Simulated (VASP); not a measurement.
# Ga27As26H (a cell with a defect) in VASP: single point with PBE

Aim: the single point of Ga27As26H (a cell with a defect) with PBE.

All numbers are computed with VASP 6.6.1; they aren't measurements. Logs are shortened: lines on timing, memory, paths and dates and some standing lists are left out, and cuts for length are marked.

## (1) The cell of the first run

The cell holds a defect, 54 atoms: a = 11.993 Å, b = 11.993 Å, c = 11.993 Å, α = 60.00°, β = 60.00°, γ = 60.00°.

## (2) Single point, PBE, collinear spin, zero start

File INCAR:

```
PREC = Accurate
ENCUT = 520
EDIFF = 1E-7
ISMEAR = 0
SIGMA = 0.05
LREAL = Auto
LASPH = T
NELM = 150
ALGO = Normal
ISIF = 2
LWAVE = F
LCHARG = T
ISPIN = 2
MAGMOM = 0 0 0 0 0 0 0 0 0 0 0 0 0 0 0 0 0 0 0 0 0 0 0 0 0 0 0 0 0 0 0 0 0 0 0 0 0 0 0 0 0 0 0 0 0 0 0 0 0 0 0 0 0 0
LORBIT = 11
GGA = PE
LELF = T
LVHAR = T
NBANDS = 278
```

File KPOINTS:

```
regular mesh
0
Gamma
  1 1 1
```

File POSCAR:

```
Ga27As26H
1.0
    0.0000000000      8.4805500000      8.4805500000
    8.4805500000      0.0000000000      8.4805500000
    8.4805500000      8.4805500000      0.0000000000
Ga H As
27 1 26
Direct
   -0.0069869146      0.0115778744      0.0114826218
   -0.0069973777      0.0115998595      0.3172577675
    0.0026089351      0.0002767588      0.6652278783
   -0.0069121091      0.3173387566      0.0114691791
   -0.0042524150      0.3340011253      0.3338338468
   -0.0042495586      0.3339915166      0.6697827829
    0.0026623824      0.6654173348      0.0000870099
   -0.0042421334      0.6698604004      0.3338720467
    0.0026651522      0.6654145837      0.6651806005
    0.3497435628     -0.0056627614     -0.0053753047
    0.3308543343      0.0009734865      0.3312338759
    0.3308624868      0.0009678981      0.6702830312
    0.3308640000      0.3312735259      0.0009122109
    0.3235324648      0.3366102053      0.3366097053
    0.3308594179      0.3312744686      0.6703073886
    0.3309873125      0.6702252992      0.0009161926
    0.3309817659      0.6702362206      0.3312209362
    0.3330758873      0.6668035330      0.6667352811
    0.6730570146     -0.0016117663     -0.0016733988
    0.6545004027      0.0033803843      0.3377382313
    0.6730668743     -0.0016157542      0.6635795309
    0.6545616491      0.3377154940      0.0033349786
    0.6545526428      0.3377200795      0.3377489332
    0.6644645332      0.3339994095      0.6674461073
    0.6733439838      0.6634443950     -0.0017172385
    0.6644857732      0.6674994271      0.3339272808
    0.6644880539      0.6674956014      0.6674439927
    0.1929792507      0.0462798935      0.0470256533
    0.0805487966      0.0841952950      0.4099794091
    0.0805571238      0.0841842476      0.7586199864
    0.0805565207      0.4101800991      0.0840378225
    0.0742358556      0.4197750248      0.4196765089
    0.0805521524      0.4101759987      0.7585902722
    0.0806542678      0.7587095371      0.0840614604
    0.0806504680      0.7587277850      0.4099218972
    0.0839155989      0.7499321142      0.7497494718
    0.4250562482      0.0818711109      0.0818303206
    0.4046577575      0.0863861952      0.4211509516
    0.4250683887      0.0818712402      0.7445771059
    0.4047135267      0.4211081120      0.0863705854
    0.4047059148      0.4211181939      0.4211656861
    0.4144879801      0.4166097801      0.7511286102
    0.4254080498      0.7442702833      0.0818355831
    0.4145093836      0.7511751004      0.4165397562
    0.4145112406      0.7511685854      0.7511306942
    0.7433264278      0.0883971528      0.0884015914
    0.7433252925      0.0884020507      0.4132275006
    0.7534663762      0.0834537335      0.7482184905
    0.7434252860      0.4131170883      0.0884094313
    0.7450896622      0.4176551506      0.4175975085
    0.7450923253      0.4176508822      0.7530153057
    0.7535255382      0.7482775434      0.0833699417
    0.7451043007      0.7530642890      0.4175942225
    0.7535293502      0.7482733245      0.7481819304
```

Potentials or basis: VASP PAW PBE potentials, release 64 (Ga_d, H, As).

On the command line:

```sh
> cat potpaw_PBE.64/Ga_d/POTCAR potpaw_PBE.64/H/POTCAR potpaw_PBE.64/As/POTCAR > POTCAR
> mpirun -np 1 vasp_gam > vasp.out
```

OUTCAR:

```text
PREC = Accurate
   ENCUT = 520
   EDIFF = 1E-7
   ISMEAR = 0
   LREAL = Auto
   LASPH = T
   NELM = 150
   ISIF = 2
   ISPIN = 2
   LORBIT = 11
   GGA = PE

 ion  position               nearest neighbor table
   1  0.993  0.012  0.011-  46 2.45  30 2.48  34 2.48
   2  0.993  0.012  0.317-  47 2.45  29 2.48  35 2.48
   3  0.003  0.000  0.665-  48 2.44  36 2.45  30 2.50  29 2.50
   4  0.993  0.317  0.011-  49 2.45  33 2.48  31 2.48
   5  0.996  0.334  0.334-  31 2.45  29 2.45  32 2.45  50 2.45
   6  0.996  0.334  0.670-  33 2.45  30 2.45  32 2.45  51 2.45
   7  0.003  0.665  0.000-  52 2.44  36 2.45  31 2.50  34 2.50
   8  0.996  0.670  0.334-  35 2.45  34 2.45  32 2.45  53 2.45
   9  0.003  0.665  0.665-  54 2.44  36 2.45  33 2.50  35 2.50
  10  0.350  0.994  0.995-  28 1.54  39 2.45  37 2.45  43 2.45
[... 15 lines left out ...]
  26  0.664  0.667  0.334-  50 2.45  53 2.45  44 2.45  52 2.45
  27  0.664  0.667  0.667-  51 2.45  53 2.45  45 2.45  54 2.45
  28  0.193  0.046  0.047-  10 1.54
  29  0.081  0.084  0.410-   5 2.45  11 2.45   2 2.48   3 2.50
  30  0.081  0.084  0.759-   6 2.45  12 2.45   1 2.48   3 2.50
  31  0.081  0.410  0.084-   5 2.45  13 2.45   4 2.48   7 2.50
  32  0.074  0.420  0.420-  14 2.44   8 2.45   5 2.45   6 2.45
  33  0.081  0.410  0.759-   6 2.45  15 2.45   4 2.48   9 2.50
  34  0.081  0.759  0.084-   8 2.45  16 2.45   1 2.48   7 2.50
[... 18 lines left out ...]
  53  0.745  0.753  0.418-  27 2.45  26 2.45  20 2.45   8 2.45
  54  0.754  0.748  0.748-   9 2.44  25 2.45  21 2.45  27 2.45

  LATTYP: Found a face centered cubic cell.
 ALAT       =    16.9611000000

  Lattice vectors:

 A1 = (   0.0000000000,   8.4805500000,   8.4805500000)
 A2 = (   8.4805500000,   0.0000000000,   8.4805500000)
 A3 = (   8.4805500000,   8.4805500000,   0.0000000000)

Analysis of symmetry for initial positions (statically):
=====================================================================
 Subroutine PRICEL returns:
 Original cell was already a primitive cell.

 Routine SETGRP: Setting up the symmetry group for a
 face centered cubic supercell.

 Subroutine GETGRP returns: Found  1 space group operations
 (whereof  1 operations were pure point group operations)
 out of a pool of 48 trial point group operations.

The static configuration has the point symmetry C_1 .

Analysis of symmetry for dynamics (positions and initial velocities):
=====================================================================
 Subroutine PRICEL returns:
 Original cell was already a primitive cell.

 Routine SETGRP: Setting up the symmetry group for a
 face centered cubic supercell.

 Subroutine GETGRP returns: Found  1 space group operations
 (whereof  1 operations were pure point group operations)
 out of a pool of 48 trial point group operations.

The dynamic configuration has the point symmetry C_1 .

Analysis of structural, dynamic, and magnetic symmetry:
=====================================================================
 Subroutine PRICEL returns:
 Original cell was already a primitive cell.

 Routine SETGRP: Setting up the symmetry group for a
 face centered cubic supercell.

 Subroutine GETGRP returns: Found  1 space group operations
 (whereof  1 operations were pure point group operations)
 out of a pool of 48 trial point group operations.

The overall configuration has the point symmetry C_1 .

 Subroutine INISYM returns: Found  1 space group operations
 (whereof  1 operations are pure point group operations),
 and found     1 'primitive' translations

----------------------------------------------------------------------------------------

                                     Primitive cell

  volume of cell :    1219.8377

  direct lattice vectors                    reciprocal lattice vectors
     0.000000000  8.480550000  8.480550000    -0.058958440  0.058958440  0.058958440
     8.480550000  0.000000000  8.480550000     0.058958440 -0.058958440  0.058958440
     8.480550000  8.480550000  0.000000000     0.058958440  0.058958440 -0.058958440

  length of vectors
    11.993308826 11.993308826 11.993308826     0.102119014  0.102119014  0.102119014

  position of ions in fractional coordinates (direct lattice)
     0.993013085  0.011577874  0.011482622
     0.993002622  0.011599860  0.317257768
[... 150 lines left out ...]
   ICHARG =      2    charge: 1-file 2-atom 10-const
   ISPIN  =      2    spin polarized calculation?
   LNONCOLLINEAR =      F non collinear calculations
   LSORBIT =      F    spin-orbit coupling
   LASPH  =      T    aspherical Exc in radial PAW
   ENCUT  =  520.0 eV  38.22 Ry    6.18 a.u.  22.30 22.30 22.30*2*pi/ulx,y,z
   NELM   =    150;   NELMIN=  2; NELMDL= -5     # of ELM steps
   EDIFF  = 0.1E-06   stopping-criterion for ELM
   LREAL  =      T    real-space projection
   EDIFFG = 0.1E-05   stopping-criterion for IOM
   NSW    =      0    number of steps for IOM
   IBRION =     -1    ionic relax: 0-MD 1-quasi-New 2-CG
   NFREE  =      0    steps in history (QN), initial steepest desc. (CG)
   ISIF   =      2    stress and relaxation
   ISYM   =      2    0-nonsym 1-usesym 2-fastsym
   POTIM  = 0.5000    time-step for ionic-motion
   TEBEG  =    0.0;   TEEND  =   0.0 temperature during run
   PSTRESS=    0.0 pullay stress
   NELECT =     482.0000    total number of electrons
   NUPDOWN=      -1.0000    fix difference up-down
   EMIN   =  10.00;   EMAX   =-10.00  energy-range for DOS
   EFERMI =   0.00;   METHOD = LEGACY
   ISMEAR =     0;   SIGMA  =   0.05  broadening in eV -4-tet -1-fermi 0-gaus
   EFERMI_NEDOS =   21; number of points for ismear=-14 and -15
   IALGO  =     38    algorithm
   IMIX   =      4    mixing-type and parameters
     AMIX     =   0.40;   BMIX     =  1.00
     AMIX_MAG =   1.60;   BMIX_MAG =  1.00
  volume/ion in A,a.u.               =      22.59       152.44
  Fermi-wavevector in a.u.,A,eV,Ry     =   1.201314  2.270154 19.635316  1.443155
  Thomas-Fermi vector in A             =   2.337126
   LORBIT       =     11    0 simple, 1 ext, 2 COOP (PROOUT), +10 PAW based schemes
   GGA     = PE    functional components
   LHFCALC =     F    Hartree Fock is set to
   AEXX    =    0.0000 exact exchange contribution
   IVDW    =     0    specifies the selected vdW correction
   LEPSILON=     F    determine dielectric tensor
   LRPA    =     F    only Hartree local field effects (RPA)
 spin polarized calculation
 Gauss-broadening in eV      SIGMA  =   0.05
  energy-cutoff  :      520.00
  volume of cell :     1219.84
 maximum number of plane-waves:     16372
 NGX is ok and might be reduce to    90

 number of electron     482.0000002 magnetization      -0.0000000

 number of electron     482.0000002 magnetization       0.0000000

 Free energy of the ion-electron system (eV)
  ---------------------------------------------------
  ext. energy  EPLUGINS =         0.00000000
  ---------------------------------------------------
  free energy    TOTEN  =      -204.93830330 eV

  energy without entropy =     -204.93830330  energy(sigma->0) =     -204.93830330

 E-fermi :   4.3075     XC(G=0):  -9.4577

 val. band max:        4.0503862063   @ k =   0.0000   0.0000   0.0000
 cond. band min:       4.5702309428   @ k =   0.0000   0.0000   0.0000
 fundamental gap:      0.5198447365
 Fermi energy:         4.3074848281

 spin component 1

 k-point     1 :       0.0000    0.0000    0.0000
  band No.  band energies     occupation
      1     -11.1256      1.00000
      2     -11.1254      1.00000
      3     -11.1188      1.00000
      4     -11.1171      1.00000
      5     -11.1170      1.00000
      6     -11.1133      1.00000
[... 245 lines left out ...]
    252       5.4107      0.00000
    253       5.4479      0.00000
 Fermi energy:         4.3074848281

 spin component 2

 k-point     1 :       0.0000    0.0000    0.0000
  band No.  band energies     occupation
      1     -11.1256      1.00000
      2     -11.1254      1.00000
      3     -11.1188      1.00000
      4     -11.1171      1.00000
      5     -11.1170      1.00000
      6     -11.1133      1.00000
[... 245 lines left out ...]
    252       5.4107      0.00000
    253       5.4479      0.00000
 [bands above 253 left out]

------------------------ aborting loop because EDIFF is reached ----------------------------------------

  FORCE on cell =-STRESS in cart. coord.  units (eV):
  Direction    XX          YY          ZZ          XY          YZ          ZX
  --------------------------------------------------------------------------------------
  -------------------------------------------------------------------------------------
  Total       33.7859954     33.7858625     33.7677766     -4.0929101      4.0740524     -4.0740594
  in kB       44.3757033     44.3755286     44.3517740     -5.3757707      5.3510024     -5.3510116
  external PRESSURE =      44.3676686 kB  Pullay stress =       0.0000000 kB

 VOLUME and BASIS-vectors are now :
 -----------------------------------------------------------------------------
  energy-cutoff  :      520.00
  volume of cell :     1219.84
      direct lattice vectors                 reciprocal lattice vectors
     0.000000000  8.480550000  8.480550000    -0.058958440  0.058958440  0.058958440
     8.480550000  0.000000000  8.480550000     0.058958440 -0.058958440  0.058958440
     8.480550000  8.480550000  0.000000000     0.058958440  0.058958440 -0.058958440

 POSITION                                       TOTAL-FORCE (eV/Angst)
 -----------------------------------------------------------------------------------
      0.19557      8.51868      8.51948         0.003279      0.012598      0.012482
      2.78889     11.11173      8.51958        -0.012937     -0.003135      0.013086
      5.64385      5.66362      0.02447        -0.000828      0.000882      0.003706
      2.78847      8.51920     11.11314        -0.012893      0.013133     -0.004760
      5.66361     11.27558     11.27700         0.000317      0.000523     -0.000382
      8.51256     14.12464     11.27694        -0.000769     -0.000394     -0.000340
[... 46 lines left out ...]
      9.92783      9.86032     12.70529         0.002950     -0.002870     -0.000784
     12.69076     12.73534     12.73611         0.004455     -0.003869     -0.003888
 -----------------------------------------------------------------------------------
    total drift:                               -0.027379      0.029596      0.024389

  FREE ENERGIE OF THE ION-ELECTRON SYSTEM (eV)
  ---------------------------------------------------
  free  energy   TOTEN  =      -204.9383033034 eV

  energy  without entropy=     -204.9383033034  energy(sigma->0) =     -204.93830330

 total charge

# of ion       s       p       d       tot
------------------------------------------
    1        0.926   0.666   9.972  11.564
    2        0.926   0.666   9.972  11.564
    3        0.867   0.786   9.991  11.644
    4        0.926   0.666   9.972  11.564
    5        0.841   0.834   9.998  11.672
    6        0.841   0.834   9.998  11.672
[... 46 lines left out ...]
   53        1.173   1.668   0.028   2.870
   54        1.176   1.668   0.028   2.871
--------------------------------------------------
tot         54.304  64.970 270.610 389.884

 magnetization (x)

# of ion       s       p       d       tot
------------------------------------------
    1       -0.000   0.000  -0.000  -0.000
    2       -0.000   0.000  -0.000  -0.000
    3       -0.000  -0.000   0.000  -0.000
    4       -0.000  -0.000   0.000  -0.000
    5        0.000  -0.000  -0.000  -0.000
    6       -0.000  -0.000  -0.000  -0.000
[... 46 lines left out ...]
   53       -0.000   0.000  -0.000  -0.000
   54       -0.000  -0.000  -0.000  -0.000
--------------------------------------------------
tot         -0.000  -0.000   0.000  -0.000
```

It took 82 min on 1 thread of Intel Xeon 8259CL, shared host; peak memory 1.9 GiB.

Results:

```yaml
Free_energy: -204.9383 eV
Pressure: 4.4 GPa
Largest_force: 0.019 eV/Å
Net_moment: 0.00 μB per cell
Valence_electrons_inside_the_program's_atomic_spheres: Ga 11.56, 11.64, 11.67, 11.77, 11.68 (each value once); H 0.57; As 2.84, 2.87 (each value once)
```

Forces on the atoms (eV/Å):
```
Ga   0.003  0.013  0.012
Ga  -0.013 -0.003  0.013
Ga  -0.001  0.001  0.004
Ga  -0.013  0.013 -0.005
Ga   0.000  0.001  0.000
Ga  -0.001  0.000  0.000
Ga   0.000  0.005  0.000
Ga   0.000  0.000  0.002
Ga  -0.005  0.000  0.000
Ga   0.009 -0.009 -0.010
Ga   0.000 -0.001 -0.003
Ga   0.001  0.000 -0.003
Ga   0.001 -0.003  0.000
Ga   0.001 -0.001  0.000
Ga   0.003 -0.001  0.000
Ga   0.001 -0.003 -0.001
Ga   0.003 -0.002 -0.001
Ga   0.000  0.000  0.001
Ga  -0.002 -0.001 -0.001
Ga   0.000  0.000  0.002
Ga   0.001  0.002 -0.001
Ga   0.001  0.001  0.000
Ga  -0.001 -0.001  0.000
Ga   0.001 -0.001  0.000
Ga   0.000  0.000  0.002
Ga   0.001  0.000 -0.001
Ga   0.000 -0.002 -0.001
H   -0.005  0.005  0.004
As  -0.008  0.004 -0.007
As  -0.003  0.008 -0.006
As  -0.011 -0.007  0.003
As   0.002 -0.001 -0.001
As   0.006  0.010  0.003
As  -0.004 -0.006  0.010
As   0.006  0.004  0.009
As  -0.004  0.004  0.005
As  -0.001  0.003  0.003
As  -0.001  0.000  0.005
As  -0.003  0.002  0.003
As  -0.001  0.005  0.000
As  -0.005  0.001 -0.001
As   0.001 -0.002  0.000
As   0.000  0.001  0.004
As   0.002  0.001 -0.002
As  -0.001 -0.002 -0.002
As   0.007 -0.007 -0.007
As   0.007 -0.007 -0.007
As   0.004 -0.003 -0.006
As   0.007 -0.007 -0.008
As  -0.001 -0.001 -0.002
As   0.002  0.001 -0.002
As   0.004 -0.005 -0.004
As   0.003 -0.003 -0.001
As   0.004 -0.004 -0.004
```

Caveat: the k points lie up to 0.64 Å⁻¹ apart.
